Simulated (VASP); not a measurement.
# GaP (zincblende type) (F-43m) in VASP: notebook

Runs on GaP (zincblende type). Level: PBE. Tasks: single point, relaxation of cell and atoms.

Program: VASP 6.6.1. These are calculated values, not measurements. Logs are shortened: lines on timing, memory, paths and dates and some standing lists are left out, and cuts for length are marked.

## Step 1: The cell of the first run

The structure is cubic, space group F-43m (No. 216). The conventional cell has a = 5.506 Å, b = 5.506 Å, c = 5.506 Å, α = 90.00°, β = 90.00°, γ = 90.00°. Ga (site symmetry -43m) has 4 P at 2.38 Å within 3.1 Å. P (site symmetry -43m) has 4 Ga at 2.38 Å within 3.1 Å.

## Step 2: Single point, PBE

INCAR

```
PREC     = Accurate       # precision mode
ENCUT    = 520            # plane-wave cutoff, eV
EDIFF    = 1E-7           # SCF threshold, eV
ISMEAR   = -1             # smearing method
SIGMA    = 0.02           # smearing width, eV
LREAL    = F              # projectors in reciprocal space
LASPH    = T              # aspherical terms in the spheres
NELM     = 80             # most SCF steps
ALGO     = Normal         # electronic algorithm
ISIF     = 2              # what is computed and relaxed
LWAVE    = F              # write WAVECAR
LCHARG   = F              # write CHGCAR
GGA      = PE             # functional
NBANDS   = 16             # bands
```

KPOINTS

```
regular mesh
0
Gamma
  11 11 11
```

POSCAR

```
GaP
1.0
    0.0000000000      2.7529909719      2.7529909719
    2.7529909719      0.0000000000      2.7529909719
    2.7529909719      2.7529909719      0.0000000000
Ga P
1 1
Direct
    0.0000000000      0.0000000000      0.0000000000
    0.2500000000      0.2500000000      0.2500000000
```

Potentials or basis: VASP PAW PBE potentials, release 64 (Ga_d, P).

Run with:

```bash
$ cat potpaw_PBE.64/Ga_d/POTCAR potpaw_PBE.64/P/POTCAR > POTCAR
$ mpirun -np 1 vasp_std > vasp.out
```

OUTCAR:

```text
PREC = Accurate
   ENCUT = 520
   EDIFF = 1E-7
   ISMEAR = -1
   LREAL = F
   LASPH = T
   NELM = 80
   ISIF = 2
   GGA = PE

 ion  position               nearest neighbor table
   1  0.000  0.000  0.000-   2 2.38   2 2.38   2 2.38   2 2.38
   2  0.250  0.250  0.250-   1 2.38   1 2.38   1 2.38   1 2.38

  LATTYP: Found a face centered cubic cell.
 ALAT       =     5.5059819438

  Lattice vectors:

 A1 = (   0.0000000000,   2.7529909719,   2.7529909719)
 A2 = (   2.7529909719,   0.0000000000,   2.7529909719)
 A3 = (   2.7529909719,   2.7529909719,   0.0000000000)

Analysis of symmetry for initial positions (statically):
=====================================================================
 Subroutine PRICEL returns:
 Original cell was already a primitive cell.

 Routine SETGRP: Setting up the symmetry group for a
 face centered cubic supercell.

 Subroutine GETGRP returns: Found 24 space group operations
 (whereof 24 operations were pure point group operations)
 out of a pool of 48 trial point group operations.

The static configuration has the point symmetry T_d .

Analysis of symmetry for dynamics (positions and initial velocities):
=====================================================================
 Subroutine PRICEL returns:
 Original cell was already a primitive cell.

 Routine SETGRP: Setting up the symmetry group for a
 face centered cubic supercell.

 Subroutine GETGRP returns: Found 24 space group operations
 (whereof 24 operations were pure point group operations)
 out of a pool of 48 trial point group operations.

The dynamic configuration has the point symmetry T_d .

 Subroutine INISYM returns: Found 24 space group operations
 (whereof 24 operations are pure point group operations),
 and found     1 'primitive' translations

----------------------------------------------------------------------------------------

                                     Primitive cell

  volume of cell :      41.7296

  direct lattice vectors                    reciprocal lattice vectors
     0.000000000  2.752990972  2.752990972    -0.181620646  0.181620646  0.181620646
     2.752990972  0.000000000  2.752990972     0.181620646 -0.181620646  0.181620646
     2.752990972  2.752990972  0.000000000     0.181620646  0.181620646 -0.181620646

  length of vectors
     3.893317170  3.893317170  3.893317170     0.314576187  0.314576187  0.314576187

  position of ions in fractional coordinates (direct lattice)
     0.000000000  0.000000000  0.000000000
     0.250000000  0.250000000  0.250000000

  ion indices of the primitive-cell ions
   primitive index   ion index
                 1           1
                 2           2

----------------------------------------------------------------------------------------

 KPOINTS: regular mesh

Automatic generation of k-mesh.
 Grid dimensions read from file:
 generate k-points for:   11   11   11

 Generating k-lattice:

  Cartesian coordinates                     Fractional coordinates (reciprocal lattice)
    -0.016510968  0.016510968  0.016510968     0.090909091  0.000000000  0.000000000
     0.016510968 -0.016510968  0.016510968     0.000000000  0.090909091  0.000000000
     0.016510968  0.016510968 -0.016510968     0.000000000  0.000000000  0.090909091

  Length of vectors
     0.028597835  0.028597835  0.028597835

  Shift w.r.t. Gamma in fractional coordinates (k-lattice)
     0.000000000  0.000000000  0.000000000

 Subroutine IBZKPT returns following result:
 ===========================================

 Found     56 irreducible k-points:

 Following reciprocal coordinates:
            Coordinates               Weight
  0.000000  0.000000  0.000000      1.000000
  0.090909  0.000000  0.000000      8.000000
  0.181818  0.000000  0.000000      8.000000
  0.272727  0.000000  0.000000      8.000000
  0.363636  0.000000  0.000000      8.000000
  0.454545  0.000000  0.000000      8.000000
[... 16 lines left out ...]
 -0.272727  0.181818  0.000000     24.000000
 -0.181818  0.181818  0.000000     12.000000
 [... further k-points ...]
   k-points           NKPTS =     56   k-points in BZ     NKDIM =     56   number of bands    NBANDS=     16
   number of dos      NEDOS =    301   number of ions     NIONS =      2
   total plane-waves  NPLWV =  27000
   dimension x,y,z NGX =    30 NGY =   30 NGZ =   30
   dimension x,y,z NGXF=    60 NGYF=   60 NGZF=   60
   ions per type =               1   1
   NGX,Y,Z   is equivalent  to a cutoff of  12.81, 12.81, 12.81 a.u.
   NGXF,Y,Z  is equivalent  to a cutoff of  25.62, 25.62, 25.62 a.u.
 SYSTEM =  unknown system
   PREC   = accura    normal or accurate (medium, high low for compatibility)
   ISTART =      0    job   : 0-new  1-cont  2-samecut
   ICHARG =      2    charge: 1-file 2-atom 10-const
   ISPIN  =      1    spin polarized calculation?
   LNONCOLLINEAR =      F non collinear calculations
   LSORBIT =      F    spin-orbit coupling
   LASPH  =      T    aspherical Exc in radial PAW
   ENCUT  =  520.0 eV  38.22 Ry    6.18 a.u.   7.24  7.24  7.24*2*pi/ulx,y,z
   NELM   =     80;   NELMIN=  2; NELMDL= -5     # of ELM steps
   EDIFF  = 0.1E-06   stopping-criterion for ELM
   LREAL  =      F    real-space projection
   EDIFFG = 0.1E-05   stopping-criterion for IOM
   NSW    =      0    number of steps for IOM
   IBRION =     -1    ionic relax: 0-MD 1-quasi-New 2-CG
   NFREE  =      0    steps in history (QN), initial steepest desc. (CG)
   ISIF   =      2    stress and relaxation
   ISYM   =      2    0-nonsym 1-usesym 2-fastsym
   POTIM  = 0.5000    time-step for ionic-motion
   TEBEG  =    0.0;   TEEND  =   0.0 temperature during run
   PSTRESS=    0.0 pullay stress
   NELECT =      18.0000    total number of electrons
   NUPDOWN=      -1.0000    fix difference up-down
   EMIN   =  10.00;   EMAX   =-10.00  energy-range for DOS
   EFERMI =   0.00;   METHOD = LEGACY
   ISMEAR =    -1;   SIGMA  =   0.02  broadening in eV -4-tet -1-fermi 0-gaus
   EFERMI_NEDOS =   21; number of points for ismear=-14 and -15
   IALGO  =     38    algorithm
   IMIX   =      4    mixing-type and parameters
     AMIX     =   0.40;   BMIX     =  1.00
     AMIX_MAG =   1.60;   BMIX_MAG =  1.00
  volume/ion in A,a.u.               =      20.86       140.80
  Fermi-wavevector in a.u.,A,eV,Ry     =   1.236946  2.337490 20.817409  1.530036
  Thomas-Fermi vector in A             =   2.371534
   LORBIT       =      0    0 simple, 1 ext, 2 COOP (PROOUT), +10 PAW based schemes
   GGA     = PE    functional components
   LHFCALC =     F    Hartree Fock is set to
   AEXX    =    0.0000 exact exchange contribution
   IVDW    =     0    specifies the selected vdW correction
   LEPSILON=     F    determine dielectric tensor
   LRPA    =     F    only Hartree local field effects (RPA)
 non-spin polarized calculation
  energy-cutoff  :      520.00
  volume of cell :       41.73
 maximum number of plane-waves:      1139
 NGX is ok and might be reduce to    30

 number of electron      18.0000003 magnetization

 Free energy of the ion-electron system (eV)
  ---------------------------------------------------
  ext. energy  EPLUGINS =         0.00000000
  ---------------------------------------------------
  free energy    TOTEN  =        -9.12786129 eV

  energy without entropy =       -9.12786129  energy(sigma->0) =       -9.12786129

 E-fermi :   4.7195     XC(G=0):  -9.6956

 val. band max:        4.3459421300   @ k =   0.0000   0.0000   0.0000
 cond. band min:       5.9223109360   @ k =   0.0000   0.0000   0.0000
 fundamental gap:      1.5763688060
 Fermi energy:         4.7194519973

 k-point     1 :       0.0000    0.0000    0.0000
  band No.  band energies     occupation
      1     -10.1557      2.00000
      2     -10.1557      2.00000
      3     -10.1557      2.00000
      4     -10.0649      2.00000
      5     -10.0649      2.00000
      6      -7.9212      2.00000
[... 8 lines left out ...]
     15      14.0914      0.00000
     16      14.0914      0.00000

 k-point     2 :       0.0909    0.0000    0.0000
  band No.  band energies     occupation
      1     -10.1622      2.00000
      2     -10.1534      2.00000
      3     -10.1534      2.00000
      4     -10.0650      2.00000
      5     -10.0650      2.00000
      6      -7.8178      2.00000
[... 8 lines left out ...]
     15      13.6950      0.00000
     16      13.6950      0.00000

 k-point     3 :       0.1818    0.0000    0.0000
  band No.  band energies     occupation
      1     -10.1787      2.00000
      2     -10.1475      2.00000
      3     -10.1475      2.00000
      4     -10.0647      2.00000
      5     -10.0647      2.00000
      6      -7.5162      2.00000
[... 8 lines left out ...]
     15      13.2517      0.00000
     16      14.3335      0.00000

 k-point     4 :       0.2727    0.0000    0.0000
  band No.  band energies     occupation
      1     -10.1989      2.00000
      2     -10.1408      2.00000
      3     -10.1408      2.00000
      4     -10.0633      2.00000
      5     -10.0633      2.00000
      6      -7.0463      2.00000
[... 8 lines left out ...]
     15      13.4151      0.00000
     16      14.0980      0.00000
[... 324 lines left out ...]
 k-point    22 :      -0.3636    0.1818    0.0000
  band No.  band energies     occupation
      1     -10.2284      2.00000
      2     -10.1291      2.00000
      3     -10.1244      2.00000
      4     -10.0636      2.00000
      5     -10.0622      2.00000
      6      -5.8603      2.00000
[... 8 lines left out ...]
     15      14.5215      0.00000
     16      16.5198      0.00000

 k-point    23 :      -0.2727    0.1818    0.0000
  band No.  band energies     occupation
      1     -10.2183      2.00000
      2     -10.1314      2.00000
      3     -10.1301      2.00000
      4     -10.0665      2.00000
      5     -10.0614      2.00000
      6      -6.3646      2.00000
[... 8 lines left out ...]
     15      15.5673      0.00000
     16      16.6530      0.00000

 k-point    24 :      -0.1818    0.1818    0.0000
  band No.  band energies     occupation
      1     -10.2045      2.00000
      2     -10.1377      2.00000
      3     -10.1354      2.00000
      4     -10.0681      2.00000
      5     -10.0610      2.00000
      6      -6.8874      2.00000
[... 8 lines left out ...]
     15      14.9256      0.00000
     16      16.0480      0.00000

 [... further k-points ...]

------------------------ aborting loop because EDIFF is reached ----------------------------------------

  FORCE on cell =-STRESS in cart. coord.  units (eV):
  Direction    XX          YY          ZZ          XY          YZ          ZX
  --------------------------------------------------------------------------------------
  -------------------------------------------------------------------------------------
  Total        0.0009602      0.0009602      0.0009602      0.0000000     -0.0000000      0.0000000
  in kB        0.0368651      0.0368651      0.0368651      0.0000000     -0.0000000      0.0000000
  external PRESSURE =       0.0368651 kB  Pullay stress =       0.0000000 kB

 VOLUME and BASIS-vectors are now :
 -----------------------------------------------------------------------------
  energy-cutoff  :      520.00
  volume of cell :       41.73
      direct lattice vectors                 reciprocal lattice vectors
     0.000000000  2.752990972  2.752990972    -0.181620646  0.181620646  0.181620646
     2.752990972  0.000000000  2.752990972     0.181620646 -0.181620646  0.181620646
     2.752990972  2.752990972  0.000000000     0.181620646  0.181620646 -0.181620646

 POSITION                                       TOTAL-FORCE (eV/Angst)
 -----------------------------------------------------------------------------------
      0.00000      0.00000      0.00000         0.000000      0.000000      0.000000
      1.37650      1.37650      1.37650        -0.000000     -0.000000     -0.000000
 -----------------------------------------------------------------------------------
    total drift:                                0.000002      0.000002      0.000002

  FREE ENERGIE OF THE ION-ELECTRON SYSTEM (eV)
  ---------------------------------------------------
  free  energy   TOTEN  =        -9.1278612864 eV

  energy  without entropy=       -9.1278612864  energy(sigma->0) =       -9.12786129
```

Run time: 40 s. Hardware: 1 thread of Intel Xeon 6975P-C (Granite Rapids), shared host; peak memory 0.18 GiB.

What came out:

* Free energy: -9.1279 eV
* Pressure: 0.0 GPa
* Band gap on the k mesh: 1.58 eV

Caveat: an odd mesh through Γ misses points on the zone boundary, where band edges can lie.

[end of part 1 of 2]
